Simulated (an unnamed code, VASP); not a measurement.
Bi3H: VASP beside the unnamed code

```
Bi H
1.0
     7.49074    0.00000    0.00000
    -3.74537    6.48717    0.00000
     0.00000    0.00000    4.36924
Bi H
6 2
Direct
  0.81233 0.62465 0.25000
  0.18767 0.81233 0.75000
  0.37535 0.18767 0.25000
  0.18767 0.37535 0.75000
  0.81233 0.18767 0.25000
  0.62465 0.81233 0.75000
  0.33333 0.66667 0.25000
  0.66667 0.33333 0.75000
```

Alike in both runs: functional PBE; k mesh 3 × 3 × 4; occupations gaussian, width 0.1 eV; no spin polarisation.

The unnamed code relaxed the structure, and its values are those at the end. VASP's run is a single point on that final structure, the one shown.

|  | VASP | unnamed code |
| --- | --- | --- |
| version | VASP 6.6.1 | unnamed code |
| potentials or method | VASP PAW PBE potentials, release 64 (Bi_d, H) | scalar-relativistic, plane waves, PAW |
| plane-wave cutoff (eV) | 520 | 420 |
| valence electrons in the cell | 92 | 92 |

```tsv
	VASP	unnamed code	unnamed code less VASP
gap on the k mesh at the Fermi level (eV)	none	none	-
pressure (GPa)	0.0	0.0	+0.08
```

A gap of «none» marks a metal or a gap that the smearing closes. With one functional, cell and mesh, what is left measures potentials, basis and numerics.

Spin-orbit coupling is off throughout.

Cost of the runs:

- unnamed code: 42 s of wall time on 1 thread of an Intel Xeon 6975P-C (Granite Rapids), started by `dft run input.yaml --threads 1 --pin off --max-ram 2560MiB --backend cpu --events-out ev --progress --plain --runs-dir out`.

Each run was timed once on a host shared with other jobs, which can slow it. The unnamed code's time covers its whole relaxation, of 13 steps. The unnamed code was a development build.
